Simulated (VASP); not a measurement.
# Rh in VASP: a series of runs

The runs below take Rh through single point, relaxation of cell and atoms, with PBE.

All numbers are computed with VASP 6.6.1; they aren't measurements. Logs are shortened: lines on timing, memory, paths and dates and some standing lists are left out, and cuts for length are marked.

### Step 1. The cell of the first run

The typed cell holds 4 atoms: a = 3.837 Å, b = 3.837 Å, c = 3.837 Å, α = 90.00°, β = 90.00°, γ = 90.00°.

### Step 2. Single point, PBE

The input, INCAR:

```
SYSTEM = Rh
PREC     = Accurate       ! precision mode
ENCUT    = 520            ! plane-wave cutoff, eV
EDIFF    = 1E-7           ! SCF threshold, eV
ISMEAR   = 0              ! smearing method
SIGMA    = 0.1            ! smearing width, eV
LREAL    = .False.        ! projectors in reciprocal space
LASPH    = .True.         ! aspherical terms in the spheres
NELM     = 60             ! most SCF steps
ALGO     = Normal         ! electronic algorithm
ISIF     = 2              ! what is computed and relaxed
LWAVE    = .False.        ! write WAVECAR
LCHARG   = .False.        ! write CHGCAR
GGA      = PE             ! functional
NBANDS   = 38             ! bands
```

The input, KPOINTS:

```
regular mesh
0
Gamma
  4 4 4
  0 0 0
```

The input, POSCAR:

```
Rh
1.0
    3.8372772646      0.0000000000      0.0000000000
    0.0000000000      3.8372772646      0.0000000000
    0.0000000000      0.0000000000      3.8372772646
Rh
4
Direct
   -0.0000472153     -0.0000472153     -0.0000472153
    0.5000472153      1.0000472153      0.4999527847
    0.4999527847      0.5000472153      1.0000472153
    1.0000472153      0.4999527847      0.5000472153
```

Potentials or basis: VASP PAW PBE potentials, release 64 (Rh_pv).

Started as:

```
$ cat potpaw_PBE.64/Rh_pv/POTCAR > POTCAR
$ mpirun -np 1 vasp_std > vasp.out
```

OUTCAR:

```text
SYSTEM = Rh
   PREC = Accurate
   ENCUT = 520
   EDIFF = 1E-7
   ISMEAR = 0
   LREAL = .False.
   LASPH = .True.
   NELM = 60
   ISIF = 2
   GGA = PE

 ion  position               nearest neighbor table
   1  1.000  1.000  1.000-   2 2.71   3 2.71   4 2.71   2 2.71   4 2.71   3 2.71   3 2.71   4 2.71
                             4 2.71   2 2.71   3 2.71   2 2.71
   2  0.500  0.000  0.500-   1 2.71   3 2.71   4 2.71   1 2.71   3 2.71   4 2.71   3 2.71   4 2.71
                             1 2.71   3 2.71   1 2.71   4 2.71
   3  0.500  0.500  0.000-   1 2.71   2 2.71   4 2.71   4 2.71   2 2.71   1 2.71   4 2.71   1 2.71
                             4 2.71   2 2.71   2 2.71   1 2.71
   4  0.000  0.500  0.500-   1 2.71   2 2.71   3 2.71   3 2.71   1 2.71   2 2.71   1 2.71   1 2.71
                             2 2.71   2 2.71   3 2.71   3 2.71

  LATTYP: Found a simple cubic cell.
 ALAT       =     3.8372772646

  Lattice vectors:

 A1 = (   3.8372772646,   0.0000000000,   0.0000000000)
 A2 = (   0.0000000000,   3.8372772646,   0.0000000000)
 A3 = (   0.0000000000,   0.0000000000,   3.8372772646)

Analysis of symmetry for initial positions (statically):
=====================================================================
 Subroutine PRICEL returns:
 Original cell was already a primitive cell.

 Routine SETGRP: Setting up the symmetry group for a
 simple cubic supercell.

 Subroutine GETGRP returns: Found 12 space group operations
 (whereof  3 operations were pure point group operations)
 out of a pool of 48 trial point group operations.

The static configuration has the point symmetry C_3 .
 The point group associated with its full space group is T   .

Analysis of symmetry for dynamics (positions and initial velocities):
=====================================================================
 Subroutine PRICEL returns:
 Original cell was already a primitive cell.

 Routine SETGRP: Setting up the symmetry group for a
 simple cubic supercell.

 Subroutine GETGRP returns: Found 12 space group operations
 (whereof  3 operations were pure point group operations)
 out of a pool of 48 trial point group operations.

The dynamic configuration has the point symmetry C_3 .
 The point group associated with its full space group is T   .

 Subroutine INISYM returns: Found 12 space group operations
 (whereof  3 operations are pure point group operations),
 and found     1 'primitive' translations

----------------------------------------------------------------------------------------

                                     Primitive cell

  volume of cell :      56.5027

  direct lattice vectors                    reciprocal lattice vectors
     3.837277265  0.000000000  0.000000000     0.260601445  0.000000000  0.000000000
     0.000000000  3.837277265  0.000000000     0.000000000  0.260601445  0.000000000
     0.000000000  0.000000000  3.837277265     0.000000000  0.000000000  0.260601445

  length of vectors
     3.837277265  3.837277265  3.837277265     0.260601445  0.260601445  0.260601445

  position of ions in fractional coordinates (direct lattice)
     0.999952785  0.999952785  0.999952785
     0.500047215  0.000047215  0.499952785
     0.499952785  0.500047215  0.000047215
     0.000047215  0.499952785  0.500047215

  ion indices of the primitive-cell ions
   primitive index   ion index
                 1           1
                 2           2
                 3           3
                 4           4

----------------------------------------------------------------------------------------

 KPOINTS: regular mesh

Automatic generation of k-mesh.
 Grid dimensions read from file:
 generate k-points for:    4    4    4

 Generating k-lattice:

  Cartesian coordinates                     Fractional coordinates (reciprocal lattice)
     0.065150361  0.000000000  0.000000000     0.250000000  0.000000000  0.000000000
     0.000000000  0.065150361  0.000000000     0.000000000  0.250000000  0.000000000
     0.000000000  0.000000000  0.065150361     0.000000000  0.000000000  0.250000000

  Length of vectors
     0.065150361  0.065150361  0.065150361

  Shift w.r.t. Gamma in fractional coordinates (k-lattice)
     0.000000000  0.000000000  0.000000000

 Subroutine IBZKPT returns following result:
 ===========================================

 Found     11 irreducible k-points:

 Following reciprocal coordinates:
            Coordinates               Weight
  0.000000  0.000000  0.000000      1.000000
  0.250000  0.000000  0.000000      6.000000
  0.500000  0.000000  0.000000      3.000000
  0.250000  0.250000  0.000000     12.000000
  0.500000  0.250000  0.000000      6.000000
 -0.250000  0.500000  0.000000      6.000000
  0.500000  0.500000  0.000000      3.000000
  0.250000  0.250000  0.250000      8.000000
  0.500000  0.250000  0.250000     12.000000
  0.500000  0.500000  0.250000      6.000000
  0.500000  0.500000  0.500000      1.000000
   k-points           NKPTS =     11   k-points in BZ     NKDIM =     11   number of bands    NBANDS=     38
   number of dos      NEDOS =    301   number of ions     NIONS =      4
   total plane-waves  NPLWV =  27000
   dimension x,y,z NGX =    30 NGY =   30 NGZ =   30
   dimension x,y,z NGXF=    60 NGYF=   60 NGZF=   60
   ions per type =               4
   NGX,Y,Z   is equivalent  to a cutoff of  13.00, 13.00, 13.00 a.u.
   NGXF,Y,Z  is equivalent  to a cutoff of  25.99, 25.99, 25.99 a.u.
 SYSTEM =  Rh
   PREC   = accura    normal or accurate (medium, high low for compatibility)
   ISTART =      0    job   : 0-new  1-cont  2-samecut
   ICHARG =      2    charge: 1-file 2-atom 10-const
   ISPIN  =      1    spin polarized calculation?
   LNONCOLLINEAR =      F non collinear calculations
   LSORBIT =      F    spin-orbit coupling
   LASPH  =      T    aspherical Exc in radial PAW
   ENCUT  =  520.0 eV  38.22 Ry    6.18 a.u.   7.13  7.13  7.13*2*pi/ulx,y,z
   NELM   =     60;   NELMIN=  2; NELMDL= -5     # of ELM steps
   EDIFF  = 0.1E-06   stopping-criterion for ELM
   LREAL  =      F    real-space projection
   EDIFFG = 0.1E-05   stopping-criterion for IOM
   NSW    =      0    number of steps for IOM
   IBRION =     -1    ionic relax: 0-MD 1-quasi-New 2-CG
   NFREE  =      0    steps in history (QN), initial steepest desc. (CG)
   ISIF   =      2    stress and relaxation
   ISYM   =      2    0-nonsym 1-usesym 2-fastsym
   POTIM  = 0.5000    time-step for ionic-motion
   TEBEG  =    0.0;   TEEND  =   0.0 temperature during run
   PSTRESS=    0.0 pullay stress
   NELECT =      60.0000    total number of electrons
   NUPDOWN=      -1.0000    fix difference up-down
   EMIN   =  10.00;   EMAX   =-10.00  energy-range for DOS
   EFERMI =   0.00;   METHOD = LEGACY
   ISMEAR =     0;   SIGMA  =   0.10  broadening in eV -4-tet -1-fermi 0-gaus
   EFERMI_NEDOS =   21; number of points for ismear=-14 and -15
   IALGO  =     38    algorithm
   IMIX   =      4    mixing-type and parameters
     AMIX     =   0.40;   BMIX     =  1.00
     AMIX_MAG =   1.60;   BMIX_MAG =  1.00
  volume/ion in A,a.u.               =      14.13        95.32
  Fermi-wavevector in a.u.,A,eV,Ry     =   1.670201  3.156222 37.954422  2.789571
  Thomas-Fermi vector in A             =   2.755740
   LORBIT       =      0    0 simple, 1 ext, 2 COOP (PROOUT), +10 PAW based schemes
   GGA     = PE    functional components
   LHFCALC =     F    Hartree Fock is set to
   AEXX    =    0.0000 exact exchange contribution
   IVDW    =     0    specifies the selected vdW correction
   LEPSILON=     F    determine dielectric tensor
   LRPA    =     F    only Hartree local field effects (RPA)
 non-spin polarized calculation
 Gauss-broadening in eV      SIGMA  =   0.10
  energy-cutoff  :      520.00
  volume of cell :       56.50
 maximum number of plane-waves:      1568
 NGX is ok and might be reduce to    30

 number of electron      60.0000038 magnetization

 Free energy of the ion-electron system (eV)
  ---------------------------------------------------
  ext. energy  EPLUGINS =         0.00000000
  ---------------------------------------------------
  free energy    TOTEN  =       -28.85102965 eV

  energy without entropy =      -28.79569827  energy(sigma->0) =      -28.82336396

 E-fermi :  11.5529     XC(G=0): -13.8468

 val. band max:       11.4066952036   @ k =   0.5000   0.5000   0.2500
 cond. band min:      11.5652694932   @ k =   0.2500   0.2500   0.0000
 fundamental gap:      0.1585742896
 Fermi energy:        11.5529110170

 k-point     1 :       0.0000    0.0000    0.0000
  band No.  band energies     occupation
      1     -35.4742      2.00000
      2     -35.4742      2.00000
      3     -35.4742      2.00000
      4     -35.0903      2.00000
      5     -35.0903      2.00000
      6     -35.0903      2.00000
[... 30 lines left out ...]
     37      23.3808      0.00000
     38      23.3808      0.00000

 k-point     2 :       0.2500    0.0000    0.0000
  band No.  band energies     occupation
      1     -35.4190      2.00000
      2     -35.4190      2.00000
      3     -35.3871      2.00000
      4     -35.1476      2.00000
      5     -35.1476      2.00000
      6     -35.0937      2.00000
[... 30 lines left out ...]
     37      22.8807      0.00000
     38      22.8807      0.00000

 k-point     3 :       0.5000    0.0000    0.0000
  band No.  band energies     occupation
      1     -35.2843      2.00000
      2     -35.2843      2.00000
      3     -35.2843      2.00000
      4     -35.2843      2.00000
      5     -35.1699      2.00000
      6     -35.1699      2.00000
[... 30 lines left out ...]
     37      20.8635      0.00000
     38      20.8635      0.00000

 k-point     4 :       0.2500    0.2500    0.0000
  band No.  band energies     occupation
      1     -35.3746      2.00000
      2     -35.3746      2.00000
      3     -35.3665      2.00000
      4     -35.2337      2.00000
      5     -35.1091      2.00000
      6     -35.1088      2.00000
[... 30 lines left out ...]
     37      19.8814      0.00000
     38      23.2003      0.00000

 k-point     5 :       0.5000    0.2500    0.0000
  band No.  band energies     occupation
      1     -35.3256      2.00000
      2     -35.3256      2.00000
      3     -35.2420      2.00000
      4     -35.2420      2.00000
      5     -35.2387      2.00000
      6     -35.2387      2.00000
[... 30 lines left out ...]
     37      22.3160      0.00000
     38      22.3160      0.00000

 k-point     6 :      -0.2500    0.5000    0.0000
  band No.  band energies     occupation
      1     -35.3256      2.00000
      2     -35.3256      2.00000
      3     -35.2420      2.00000
      4     -35.2420      2.00000
      5     -35.2387      2.00000
      6     -35.2387      2.00000
[... 30 lines left out ...]
     37      22.3160      0.00000
     38      22.3160      0.00000

 k-point     7 :       0.5000    0.5000    0.0000
  band No.  band energies     occupation
      1     -35.3249      2.00000
      2     -35.3249      2.00000
      3     -35.3249      2.00000
      4     -35.3249      2.00000
      5     -35.1277      2.00000
      6     -35.1277      2.00000
[... 30 lines left out ...]
     37      24.5220      0.00000
     38      24.5236      0.00000

 k-point     8 :       0.2500    0.2500    0.2500
  band No.  band energies     occupation
      1     -35.3995      2.00000
      2     -35.3995      2.00000
      3     -35.3995      2.00000
      4     -35.1841      2.00000
      5     -35.1127      2.00000
      6     -35.1125      2.00000
[... 30 lines left out ...]
     37      21.2432      0.00000
     38      21.2433      0.00000

 k-point     9 :       0.5000    0.2500    0.2500
  band No.  band energies     occupation
      1     -35.4223      2.00000
      2     -35.4223      2.00000
      3     -35.3411      2.00000
      4     -35.3411      2.00000
      5     -35.1125      2.00000
      6     -35.1125      2.00000
[... 30 lines left out ...]
     37      19.6469      0.00000
     38      19.6469      0.00000

 k-point    10 :       0.5000    0.5000    0.2500
  band No.  band energies     occupation
      1     -35.4408      2.00000
      2     -35.4408      2.00000
      3     -35.4407      2.00000
      4     -35.4407      2.00000
      5     -35.0106      2.00000
      6     -35.0106      2.00000
[... 30 lines left out ...]
     37      21.1702      0.00000
     38      21.1703      0.00000

 k-point    11 :       0.5000    0.5000    0.5000
  band No.  band energies     occupation
      1     -35.5129      2.00000
      2     -35.5129      2.00000
      3     -35.5129      2.00000
      4     -35.5129      2.00000
      5     -34.9372      2.00000
      6     -34.9372      2.00000
[... 30 lines left out ...]
     37      19.8140      0.00000
     38      19.8140      0.00000

------------------------ aborting loop because EDIFF is reached ----------------------------------------

  FORCE on cell =-STRESS in cart. coord.  units (eV):
  Direction    XX          YY          ZZ          XY          YZ          ZX
  --------------------------------------------------------------------------------------
  -------------------------------------------------------------------------------------
  Total        0.0397581      0.0397581      0.0397581     -0.0000000      0.0000000      0.0000000
  in kB        1.1273693      1.1273693      1.1273693     -0.0000000      0.0000000      0.0000000
  external PRESSURE =       1.1273693 kB  Pullay stress =       0.0000000 kB

 VOLUME and BASIS-vectors are now :
 -----------------------------------------------------------------------------
  energy-cutoff  :      520.00
  volume of cell :       56.50
      direct lattice vectors                 reciprocal lattice vectors
     3.837277265  0.000000000  0.000000000     0.260601445  0.000000000  0.000000000
     0.000000000  3.837277265  0.000000000     0.000000000  0.260601445  0.000000000
     0.000000000  0.000000000  3.837277265     0.000000000  0.000000000  0.260601445

 POSITION                                       TOTAL-FORCE (eV/Angst)
 -----------------------------------------------------------------------------------
      3.83710      3.83710      3.83710         0.001617      0.001617      0.001617
      1.91882      0.00018      1.91846        -0.001617     -0.001617      0.001617
      1.91846      1.91882      0.00018         0.001617     -0.001617     -0.001617
      0.00018      1.91846      1.91882        -0.001617      0.001617     -0.001617
 -----------------------------------------------------------------------------------
    total drift:                               -0.000000     -0.000000     -0.000000

  FREE ENERGIE OF THE ION-ELECTRON SYSTEM (eV)
  ---------------------------------------------------
  free  energy   TOTEN  =       -28.8510296487 eV

  energy  without entropy=      -28.7956982738  energy(sigma->0) =      -28.82336396
```

Wall time 11 s (1 thread of Intel Xeon 6975P-C (Granite Rapids), shared host); peak memory 0.17 GiB.

Results:

```yaml
Free_energy: -28.8510 eV
Pressure: 0.1 GPa
Band_gap_on_the_k_mesh: zero (bands 30 and 31 overlap by 1.99 eV)
```

Forces on the atoms (eV/Å):
```
Rh   0.002  0.002  0.002
Rh  -0.002 -0.002  0.002
Rh   0.002 -0.002 -0.002
Rh  -0.002  0.002 -0.002
```

Levels at points of the mesh, in eV from the Fermi level:
| k point | band 28 | band 29 | band 30 | band 31 | band 32 | band 33 |
| --- | --- | --- | --- | --- | --- | --- |
| (0.00, 0.00, 0.00) | 0.86 | 0.86 | 0.86 | 0.86 | 0.86 | 0.86 |
| (0.50, 0.00, 0.00) | -1.49 | -1.24 | -1.24 | -0.34 | -0.34 | 0.86 |
| (0.50, 0.50, 0.00) | -1.90 | -1.14 | -1.14 | -1.14 | -1.14 | 2.86 |
| (0.50, 0.50, 0.50) | 0.46 | 0.46 | 0.46 | 0.46 | 0.46 | 0.63 |

Caveat: the k points lie up to 0.41 Å⁻¹ apart, too coarse for converged energies and pressures of a metal.

[end of part 1 of 2]

The gap in the log of VASP goes by the Fermi energy; the results here count the filled bands.